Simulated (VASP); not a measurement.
Set up this calculation in VASP 6.6.1, as the native input.

```
Task                   : single point
Functional             : r2SCAN
Potentials or basis    : VASP PAW PBE potentials, release 64 (Fe)
Cutoff                 : 660 eV
k mesh                 : 12 × 12 × 12
Occupations            : methfessel-paxton, width 0.15 eV
Spin                   : no spin polarisation
Dipole correction      : no
Further INCAR settings : ALGO = Normal; EDIFF = 1e-06; NBANDS = 10
```

Fe:

```
Fe
1.0
    -1.43401    1.43401    1.43401
     1.43401   -1.43401    1.43401
     1.43401    1.43401   -1.43401
Fe
1
Direct
  0.00000 0.00000 0.00000
```

These files were run (other wordings do the same):

POSCAR

```
Fe
1.0
   -1.4340100000      1.4340100000      1.4340100000
    1.4340100000     -1.4340100000      1.4340100000
    1.4340100000      1.4340100000     -1.4340100000
Fe
1
Direct
    0.0000000000      0.0000000000      0.0000000000
```

INCAR.step1

```
PREC = Accurate
ENCUT = 660
ISMEAR = 1
SIGMA = 0.15
LREAL = F
LASPH = T
NELM = 120
NBANDS = 10
GGA = PE
ALGO = Normal
EDIFF = 1E-5
LWAVE = T
LCHARG = F
GGA_COMPAT = F
```

INCAR.step2

```
PREC = Accurate
ENCUT = 660
EDIFF = 1E-6
ISMEAR = 1
SIGMA = 0.15
LREAL = F
LASPH = T
NELM = 120
ALGO = Normal
ISIF = 2
LWAVE = F
LCHARG = T
METAGGA = R2SCAN
LMIXTAU = T
LELF = T
LVHAR = T
NBANDS = 10
ISTART = 1
GGA_COMPAT = F
```

KPOINTS

```
regular mesh
0
Gamma
  12 12 12
```

Potentials or basis: VASP PAW PBE potentials, release 64 (Fe).

The run is started by

```sh
$ cat potpaw_PBE.64/Fe/POTCAR > POTCAR
$ cp INCAR.step1 INCAR
$ mpirun -np 1 vasp_std > vasp.out
$ cp INCAR.step2 INCAR
$ mpirun -np 1 vasp_std > vasp.out
```

Results of the run:

| Quantity | Value |
| --- | --- |
| Pressure | -31.6 GPa |
| Band gap on the k mesh | zero (bands 4 and 5 overlap by 1.78 eV) |

Caveat: the cell stands under tension; the PAW data sets were made with another functional, which shifts forces and pressure a little; the run has no spin polarisation.

Run time: 44 s on 1 thread of Intel Xeon 8481C, on a shared host, peak memory 0.15 GiB.
